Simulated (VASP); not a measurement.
# Mg64Si32O (a cell with a defect) in VASP: single point with PBEsol

Aim: the single point of Mg64Si32O (a cell with a defect) with PBEsol.

Program: VASP 6.6.1. These are calculated values, not measurements. Logs are shortened: lines on timing, memory, paths and dates and some standing lists are left out, and cuts for length are marked.

## Step 1: The cell of the first run

The cell holds a defect, 97 atoms: a = 12.649 Å, b = 12.649 Å, c = 12.649 Å, α = 90.00°, β = 90.00°, γ = 90.00°.

## Step 2: Single point, PBEsol

INCAR reads:

```
  ALGO = Normal
  EDIFF = 1E-7
  ENCUT = 520
  GGA = PS
  ISIF = 2
  ISMEAR = -1
  ISYM = 0
  LASPH = T
  LCHARG = T
  LELF = T
  LREAL = Auto
  LVHAR = T
  LWAVE = F
  NBANDS = 185
  NELM = 100
  PREC = Accurate
  SIGMA = 0.05
```

KPOINTS reads:

```
Automatic mesh
0
Gamma
  1 1 1
  0.25 0.25 0.25
```

POSCAR reads:

```
Mg64Si32O
1.0
   12.6494980000      0.0000000000      0.0000000000
    0.0000000000     12.6494980000      0.0000000000
    0.0000000000      0.0000000000     12.6494980000
Mg Si O
64 32 1
Direct
    0.3744720000      0.1265830000      0.1245030000
    0.3725870000      0.1290880000      0.6247710000
    0.3747490000      0.6253820000      0.1249970000
    0.3645300000      0.6288520000      0.6287810000
    0.8751220000      0.1264970000      0.1252030000
    0.8754960000      0.1261030000      0.6249830000
    0.8743320000      0.6255960000      0.1263550000
    0.8763770000      0.6233720000      0.6254320000
    0.1266650000      0.3757850000      0.1266400000
    0.1265880000      0.3750660000      0.6240370000
    0.1252900000      0.8752990000      0.1252850000
    0.1236770000      0.8765820000      0.6258880000
    0.6240700000      0.3750430000      0.1265490000
    0.6142920000      0.3670770000      0.6142380000
    0.6258840000      0.8765520000      0.1236760000
    0.6260210000      0.8897850000      0.6260310000
    0.1245300000      0.1265840000      0.3744790000
    0.1251890000      0.1265030000      0.8751200000
    0.1250140000      0.6253790000      0.3747550000
    0.1263660000      0.6256070000      0.8743210000
    0.6248100000      0.1290800000      0.3725400000
    0.6249690000      0.1261160000      0.8754700000
    0.6287660000      0.6288360000      0.3645290000
    0.6254350000      0.6233520000      0.8763990000
    0.1249870000      0.1266950000      0.1249680000
    0.1245990000      0.1266090000      0.6246650000
    0.1269060000      0.6262890000      0.1268700000
    0.1228660000      0.6256190000      0.6251160000
    0.6246970000      0.1265800000      0.1245720000
    0.6253980000      0.1283400000      0.6253840000
    0.6251100000      0.6256080000      0.1228840000
    0.6372400000      0.6142090000      0.6372830000
    0.3861720000      0.3759530000      0.3861300000
    0.3748890000      0.3747910000      0.8735530000
    0.3757100000      0.8800900000      0.3757000000
    0.3736280000      0.8759760000      0.8724430000
    0.8735920000      0.3747730000      0.3748530000
    0.8765860000      0.3724990000      0.8765700000
    0.8724420000      0.8759490000      0.3736230000
    0.8755940000      0.8757450000      0.8755930000
    0.3749620000      0.3757010000      0.1274020000
    0.3857940000      0.3742540000      0.6141560000
    0.3739130000      0.8768880000      0.1239150000
    0.3745320000      0.8817290000      0.6222870000
    0.8746160000      0.3753640000      0.1259850000
    0.8747310000      0.3733500000      0.6237830000
    0.8752030000      0.8761250000      0.1249100000
    0.8734210000      0.8757540000      0.6251030000
    0.3728530000      0.1309400000      0.3728360000
    0.3740520000      0.1258830000      0.8747490000
    0.3740670000      0.6354240000      0.3740890000
    0.3751770000      0.6252610000      0.8740300000
    0.8747820000      0.1258440000      0.3740000000
    0.8759030000      0.1264290000      0.8758800000
    0.8740020000      0.6252630000      0.3751770000
    0.8750080000      0.6262510000      0.8749880000
    0.1274240000      0.3757060000      0.3749450000
    0.1260020000      0.3753690000      0.8745950000
    0.1239120000      0.8768930000      0.3739220000
    0.1249300000      0.8761520000      0.8751850000
    0.6142040000      0.3742340000      0.3857500000
    0.6238150000      0.3733530000      0.8747150000
    0.6222990000      0.8817460000      0.3745030000
    0.6251140000      0.8757640000      0.8734480000
    0.0003460000      0.0005240000      0.0003450000
    0.9986210000      0.9995250000      0.4995180000
    0.0003970000      0.5009950000      0.0003880000
    0.9993270000      0.5008530000      0.4993630000
    0.4995160000      0.9995240000      0.9986260000
    0.4974160000      0.0094930000      0.4973880000
    0.4993880000      0.5008350000      0.9993200000
    0.2500620000      0.2520100000      0.0000480000
    0.2478010000      0.2518690000      0.4997540000
    0.2506200000      0.7504120000      0.9995880000
    0.2478430000      0.7533810000      0.5010060000
    0.7501470000      0.2510420000      0.0006110000
    0.7512840000      0.2496110000      0.4993940000
    0.7495330000      0.7504670000      0.9989580000
    0.7410810000      0.7500200000      0.5006870000
    0.2495590000      0.0014200000      0.2495470000
    0.2488580000      0.0014220000      0.7496870000
    0.2555040000      0.5005830000      0.2555070000
    0.2527220000      0.4985900000      0.7466380000
    0.7497040000      0.0013890000      0.2488260000
    0.7514000000      0.0023140000      0.7513850000
    0.7466370000      0.4985980000      0.2527220000
    0.7495860000      0.4932470000      0.7495690000
    0.0000840000      0.2520020000      0.2500460000
    0.0006290000      0.2510560000      0.7501110000
    0.9996060000      0.7503680000      0.2506290000
    0.9989610000      0.7504900000      0.7495290000
    0.4997730000      0.2518380000      0.2477690000
    0.4994170000      0.2496650000      0.7512280000
    0.5009920000      0.7533700000      0.2478570000
    0.5006910000      0.7500260000      0.7411150000
    0.5252700000      0.7319080000      0.5252070000
    0.5012170000      0.3980450000      0.5012080000
```

Potentials or basis: VASP PAW PBE potentials, release 64 (Mg, Si, O).

The run is started by

```bash
> cat potpaw_PBE.64/Mg/POTCAR potpaw_PBE.64/Si/POTCAR potpaw_PBE.64/O/POTCAR > POTCAR
> mpirun -np 1 vasp_std > vasp.out
```

OUTCAR:

```text
EDIFF = 1E-7
   ENCUT = 520
   GGA = PS
   ISIF = 2
   ISMEAR = -1
   ISYM = 0
   LASPH = T
   LREAL = Auto
   NELM = 100
   PREC = Accurate

 ion  position               nearest neighbor table
   1  0.374  0.127  0.125-  92 2.73  72 2.73  80 2.74  69 2.76  49 3.14  41 3.15  25 3.16  43 3.16
                            50 3.16  29 3.17
   2  0.373  0.129  0.625-  70 2.72  73 2.72  93 2.73  81 2.75  42 3.11  44 3.13  26 3.14  50 3.16
                            49 3.19  30 3.20
   3  0.375  0.625  0.125-  74 2.74  82 2.74  71 2.74  94 2.75  27 3.14  51 3.15  41 3.16  31 3.17
                            52 3.17  43 3.18
   4  0.365  0.629  0.629-  83 2.63  75 2.70  95 2.71  96 2.75  28 3.06  52 3.11  44 3.20  51 3.23
                            42 3.24  32 3.46
   5  0.875  0.126  0.125-  76 2.73  84 2.73  88 2.74  65 2.75  53 3.15  45 3.15  54 3.15  25 3.16
                            47 3.17  29 3.17
   6  0.875  0.126  0.625-  77 2.73  85 2.73  66 2.74  89 2.74  46 3.13  26 3.15  30 3.16  48 3.17
                            54 3.17  53 3.17
   7  0.874  0.626  0.126-  90 2.73  67 2.75  78 2.75  86 2.78  55 3.15  31 3.15  45 3.17  47 3.17
                            56 3.18  27 3.19
   8  0.876  0.623  0.625-  68 2.71  91 2.73  87 2.78  79 2.83  32 3.03  28 3.12  56 3.16  46 3.16
                            55 3.17  48 3.19
   9  0.127  0.376  0.127-  72 2.73  88 2.73  67 2.76  82 2.79  41 3.14  57 3.14  25 3.15  27 3.17
                            58 3.19  45 3.19
  10  0.127  0.375  0.624-  73 2.69  83 2.72  89 2.75  68 2.76  26 3.14  57 3.15  58 3.17  28 3.17
                            46 3.19  42 3.28
  11  0.125  0.875  0.125-  80 2.74  65 2.74  74 2.75  90 2.75  43 3.15  59 3.15  27 3.15  47 3.16
                            60 3.16  25 3.18
[... 164 lines left out ...]
  94  0.501  0.753  0.248-  23 2.70  51 2.71  15 2.72  43 2.74  63 2.75  31 2.75   3 2.75  35 2.77

  95  0.501  0.750  0.741-   4 2.71  44 2.75  96 2.76  32 2.77  16 2.79  64 2.79  52 2.80  36 2.81
                            24 2.83
  96  0.525  0.732  0.525-  32 2.50  16 2.69  23 2.75   4 2.75  79 2.76  95 2.76  63 2.96  44 2.96
                            51 2.97  35 3.27
  97  0.501  0.398  0.501-  14 2.06  42 2.06  61 2.07  33 2.08

IMPORTANT INFORMATION: All symmetrisations will be switched off!
NOSYMM: (Re-)initialisation of all symmetry stuff for point group C_1.

----------------------------------------------------------------------------------------

                                     Primitive cell

  volume of cell :    2024.0436

  direct lattice vectors                    reciprocal lattice vectors
    12.649498000  0.000000000  0.000000000     0.079054521  0.000000000  0.000000000
     0.000000000 12.649498000  0.000000000     0.000000000  0.079054521  0.000000000
     0.000000000  0.000000000 12.649498000     0.000000000  0.000000000  0.079054521

  length of vectors
    12.649498000 12.649498000 12.649498000     0.079054521  0.079054521  0.079054521

  position of ions in fractional coordinates (direct lattice)
     0.374472000  0.126583000  0.124503000
     0.372587000  0.129088000  0.624771000
     0.374749000  0.625382000  0.124997000
     0.364530000  0.628852000  0.628781000
     0.875122000  0.126497000  0.125203000
     0.875496000  0.126103000  0.624983000
[... 89 lines left out ...]
     0.525270000  0.731908000  0.525207000
     0.501217000  0.398045000  0.501208000

  ion indices of the primitive-cell ions
   primitive index   ion index
                 1           1
                 2           2
                 3           3
                 4           4
                 5           5
                 6           6
[... 89 lines left out ...]
                96          96
                97          97

----------------------------------------------------------------------------------------

 KPOINTS: Automatic mesh

Automatic generation of k-mesh.
   k-points           NKPTS =      4   k-points in BZ     NKDIM =      4   number of bands    NBANDS=    185
   number of dos      NEDOS =    301   number of ions     NIONS =     97
   total plane-waves  NPLWV = 884736
   dimension x,y,z NGX =    96 NGY =   96 NGZ =   96
   dimension x,y,z NGXF=   192 NGYF=  192 NGZF=  192
   ions per type =              64  32   1
   NGX,Y,Z   is equivalent  to a cutoff of  12.62, 12.62, 12.62 a.u.
   NGXF,Y,Z  is equivalent  to a cutoff of  25.23, 25.23, 25.23 a.u.
 SYSTEM =  unknown system
   PREC   = accura    normal or accurate (medium, high low for compatibility)
   ISTART =      0    job   : 0-new  1-cont  2-samecut
   ICHARG =      2    charge: 1-file 2-atom 10-const
   ISPIN  =      1    spin polarized calculation?
   LNONCOLLINEAR =      F non collinear calculations
   LSORBIT =      F    spin-orbit coupling
   LASPH  =      T    aspherical Exc in radial PAW
   ENCUT  =  520.0 eV  38.22 Ry    6.18 a.u.  23.52 23.52 23.52*2*pi/ulx,y,z
   NELM   =    100;   NELMIN=  2; NELMDL= -5     # of ELM steps
   EDIFF  = 0.1E-06   stopping-criterion for ELM
   LREAL  =      T    real-space projection
   EDIFFG = 0.1E-05   stopping-criterion for IOM
   NSW    =      0    number of steps for IOM
   IBRION =     -1    ionic relax: 0-MD 1-quasi-New 2-CG
   NFREE  =      0    steps in history (QN), initial steepest desc. (CG)
   ISIF   =      2    stress and relaxation
   ISYM   =      0    0-nonsym 1-usesym 2-fastsym
   POTIM  = 0.5000    time-step for ionic-motion
   TEBEG  =    0.0;   TEEND  =   0.0 temperature during run
   PSTRESS=    0.0 pullay stress
   NELECT =     262.0000    total number of electrons
   NUPDOWN=      -1.0000    fix difference up-down
   EMIN   =  10.00;   EMAX   =-10.00  energy-range for DOS
   EFERMI =   0.00;   METHOD = LEGACY
   ISMEAR =    -1;   SIGMA  =   0.05  broadening in eV -4-tet -1-fermi 0-gaus
   EFERMI_NEDOS =   21; number of points for ismear=-14 and -15
   IALGO  =     38    algorithm
   IMIX   =      4    mixing-type and parameters
     AMIX     =   0.40;   BMIX     =  1.00
     AMIX_MAG =   1.60;   BMIX_MAG =  1.00
  volume/ion in A,a.u.               =      20.87       140.81
  Fermi-wavevector in a.u.,A,eV,Ry     =   0.828137  1.564951  9.331014  0.685810
  Thomas-Fermi vector in A             =   1.940461
   LORBIT       =      0    0 simple, 1 ext, 2 COOP (PROOUT), +10 PAW based schemes
   GGA     = PS    functional components
   LHFCALC =     F    Hartree Fock is set to
   AEXX    =    0.0000 exact exchange contribution
   IVDW    =     0    specifies the selected vdW correction
   LEPSILON=     F    determine dielectric tensor
   LRPA    =     F    only Hartree local field effects (RPA)
 non-spin polarized calculation
  energy-cutoff  :      520.00
  volume of cell :     2024.04
 maximum number of plane-waves:     54486
 NGX is ok and might be reduce to    96

 number of electron     261.9999998 magnetization

 Free energy of the ion-electron system (eV)
  ---------------------------------------------------
  ext. energy  EPLUGINS =         0.00000000
  ---------------------------------------------------
  free energy    TOTEN  =      -315.85711798 eV

  energy without entropy =     -315.72642181  energy(sigma->0) =     -315.79176990

 E-fermi :   3.9869     XC(G=0):  -8.9430

 val. band max:        3.9587335379   @ k =  -0.2500   0.2500   0.2500
 cond. band min:       4.0539433081   @ k =  -0.2500   0.2500   0.2500
 fundamental gap:      0.0952097702
 Fermi energy:         3.9868528709

 k-point     1 :       0.2500    0.2500    0.2500
  band No.  band energies     occupation
      1     -14.5236      2.00000
      2      -6.0428      2.00000
      3      -5.2732      2.00000
      4      -5.0532      2.00000
      5      -4.9996      2.00000
      6      -4.8276      2.00000
[... 573 lines left out ...]
    142       4.9300      0.00000
    143       4.9913      0.00000
 [bands above 143 left out]

------------------------ aborting loop because EDIFF is reached ----------------------------------------

  FORCE on cell =-STRESS in cart. coord.  units (eV):
  Direction    XX          YY          ZZ          XY          YZ          ZX
  --------------------------------------------------------------------------------------
  -------------------------------------------------------------------------------------
  Total       -3.2349099      7.8797061     -3.2267206     -1.9059265     -1.9015226      0.5607971
  in kB       -2.5606658      6.2373589     -2.5541833     -1.5086790     -1.5051930      0.4439116
  external PRESSURE =       0.3741699 kB  Pullay stress =       0.0000000 kB

 VOLUME and BASIS-vectors are now :
 -----------------------------------------------------------------------------
  energy-cutoff  :      520.00
  volume of cell :     2024.04
      direct lattice vectors                 reciprocal lattice vectors
    12.649498000  0.000000000  0.000000000     0.079054521  0.000000000  0.000000000
     0.000000000 12.649498000  0.000000000     0.000000000  0.079054521  0.000000000
     0.000000000  0.000000000 12.649498000     0.000000000  0.000000000  0.079054521

 POSITION                                       TOTAL-FORCE (eV/Angst)
 -----------------------------------------------------------------------------------
      4.73688      1.60121      1.57490        -0.011243     -0.023270     -0.026326
      4.71304      1.63290      7.90304         0.023319     -0.019051      0.028423
      4.74039      7.91077      1.58115         0.043703      0.003794     -0.022344
      4.61112      7.95466      7.95376        -0.001753      0.037940     -0.017703
     11.06985      1.60012      1.58376         0.016140     -0.022397     -0.017459
     11.07458      1.59514      7.90572         0.001384     -0.015747     -0.002126
[... 89 lines left out ...]
      6.64440      9.25827      6.64360        -0.324747      0.170086     -0.323035
      6.34014      5.03507      6.34003        -0.046538      0.047740     -0.050711
 -----------------------------------------------------------------------------------
    total drift:                                0.006394     -0.048812      0.006632

  FREE ENERGIE OF THE ION-ELECTRON SYSTEM (eV)
  ---------------------------------------------------
  free  energy   TOTEN  =      -315.8571179797 eV

  energy  without entropy=     -315.7264218114  energy(sigma->0) =     -315.79176990
```

It took 1.8 h on 1 thread of Oxide Virtual Turin-like, shared host; peak memory 2.2 GiB.

What came out:

```
Free energy            : -315.8571 eV
Pressure               : 0.0 GPa
Largest force          : 0.489 eV/Å
Band gap on the k mesh : 0.10 eV
```

Forces in eV/Å, atoms in the order of the input:
```
Mg  -0.011 -0.023 -0.026
Mg   0.023 -0.019  0.028
Mg   0.044  0.004 -0.022
Mg  -0.002  0.038 -0.018
Mg   0.016 -0.022 -0.017
Mg   0.001 -0.016 -0.002
Mg   0.001  0.041 -0.035
Mg   0.016  0.003  0.014
Mg  -0.021 -0.007 -0.021
Mg  -0.040  0.027  0.014
Mg  -0.028  0.072 -0.027
Mg  -0.025  0.024  0.015
Mg   0.013  0.027 -0.038
Mg   0.024  0.027  0.024
Mg   0.015  0.025 -0.025
Mg   0.019  0.053  0.020
Mg  -0.026 -0.023 -0.012
Mg  -0.016 -0.022  0.015
Mg  -0.023  0.004  0.043
Mg  -0.036  0.041  0.001
Mg   0.028 -0.019  0.024
Mg  -0.001 -0.016  0.002
Mg  -0.017  0.037 -0.003
Mg   0.015  0.003  0.015
Mg  -0.013 -0.023 -0.013
Mg  -0.023 -0.039  0.024
Mg  -0.023 -0.037 -0.022
Mg  -0.035 -0.020 -0.014
Mg   0.023 -0.038 -0.024
Mg  -0.008 -0.011 -0.009
Mg  -0.014 -0.019 -0.036
Mg   0.099 -0.070  0.099
Mg   0.003 -0.028  0.003
Mg   0.031  0.005  0.005
Mg   0.000 -0.019  0.001
Mg  -0.017  0.055  0.013
Mg   0.004  0.006  0.032
Mg  -0.016  0.026 -0.017
Mg   0.014  0.055 -0.017
Mg  -0.004  0.020 -0.004
Mg   0.000  0.015 -0.048
Mg   0.009 -0.059  0.045
Mg   0.004  0.013 -0.005
Mg  -0.029  0.043 -0.028
Mg   0.016 -0.041 -0.019
Mg   0.006  0.003 -0.014
Mg   0.004  0.010 -0.019
Mg   0.018  0.014  0.040
Mg  -0.007 -0.042 -0.007
Mg   0.003 -0.015  0.007
Mg   0.012  0.060  0.011
Mg   0.002 -0.057  0.040
Mg   0.007 -0.015  0.005
Mg   0.013 -0.022  0.013
Mg   0.041 -0.058  0.002
Mg  -0.008 -0.023 -0.007
Mg  -0.048  0.015  0.000
Mg  -0.020 -0.041  0.016
Mg  -0.005  0.013  0.003
Mg  -0.020  0.010  0.004
Mg   0.043 -0.059  0.011
Mg  -0.014  0.003  0.005
Mg  -0.028  0.042 -0.029
Mg   0.040  0.013  0.017
Si  -0.004  0.014 -0.004
Si  -0.009  0.014  0.010
Si   0.024  0.011  0.024
Si   0.006 -0.006  0.001
Si   0.011  0.015 -0.010
Si   0.097 -0.011  0.098
Si   0.000 -0.006  0.006
Si   0.002  0.000  0.017
Si   0.046 -0.011 -0.014
Si   0.001 -0.006 -0.049
Si   0.042 -0.037 -0.075
Si  -0.013  0.008  0.003
Si   0.002  0.013 -0.027
Si  -0.002 -0.010  0.006
Si   0.022 -0.016  0.147
Si  -0.005 -0.003 -0.004
Si   0.018 -0.007  0.002
Si   0.029  0.017  0.027
Si   0.053 -0.016 -0.047
Si   0.002 -0.006  0.018
Si  -0.003 -0.011 -0.002
Si  -0.046 -0.018  0.053
Si   0.059 -0.033  0.059
Si   0.016  0.000  0.001
Si   0.004  0.008 -0.013
Si  -0.049 -0.004  0.000
Si   0.006 -0.011 -0.002
Si  -0.013 -0.009  0.046
Si  -0.026  0.010  0.004
Si  -0.075 -0.036  0.041
Si   0.147 -0.016  0.022
Si  -0.325  0.170 -0.323
O   -0.047  0.048 -0.051
```

Levels at points of the mesh, in eV from the valence-band top:
```csv
k point,band 128,band 129,band 130,band 131,band 132,band 133,band 134,band 135
"(0.25, 0.25, 0.25)",-0.74,-0.58,-0.54,-0.12,0.10,0.16,0.33,0.47
```

Caveat: the PAW data sets were made with another functional, which shifts forces and pressure a little.
